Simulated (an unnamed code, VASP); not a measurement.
# Two plane-wave programs on NaI4

```
CELL_PARAMETERS angstrom
4.40454 0.00000 0.00000
0.00000 4.40454 0.00000
0.00000 0.00000 7.50632
ATOMIC_POSITIONS crystal
Na 0.50000 0.50000 0.00000
I 0.00000 0.50000 0.76578
I 0.50000 0.00000 0.76578
I 0.00000 0.50000 0.23422
I 0.50000 0.00000 0.23422
```

Alike in both runs: task single point; functional PBE; dispersion D3(BJ); k mesh 4 × 4 × 2; occupations gaussian, width 0.1 eV; no spin polarisation.

|  | VASP | unnamed code |
| --- | --- | --- |
| version | VASP 6.6.1 | unnamed code |
| potentials or method | VASP PAW PBE potentials, release 64 (Na_pv, I) | scalar-relativistic, plane waves, PAW |
| plane-wave cutoff (eV) | 520 | 420 |
| valence electrons in the cell | 35 | 77 |

```csv
,VASP,unnamed code,unnamed code less VASP
gap on the k mesh at the Fermi level (eV),none,none,-
pressure (GPa),15.0,15.0,-0.02
"traceless stress, the component that is largest in VASP (GPa)",-1.93,-1.95,-0.026
rms of the force components (eV/Å),0.791,0.788,-0.0029
```

Atom by atom the forces differ by 0.003 eV/Å (rms over components). A gap of «none» marks a metal or a gap that the smearing closes. VASP's potentials hold 35 valence electrons a cell and the unnamed code's 77, so a difference there can come from the potentials and not from the codes.

The k mesh is coarse, so the values compare programs but aren't converged. Neither program's run includes spin-orbit coupling.

How long it took:

|  | VASP | unnamed code |
| --- | --- | --- |
| wall time | not given | 9.1 s |
| run on | 1 core | 1 thread |
| processor | Intel Xeon 8259CL | Arm Neoverse N1 |
| launch command | `mpirun -np 1 vasp_std > vasp.out` | `dft run input.yaml --threads 1 --pin off --max-ram 2048MiB --backend cpu --events-out ev --progress --plain --runs-dir out` |

Each run was timed once on a shared host, so it is rough. A run may also have computed things that aren't shown. The unnamed code was a development build.
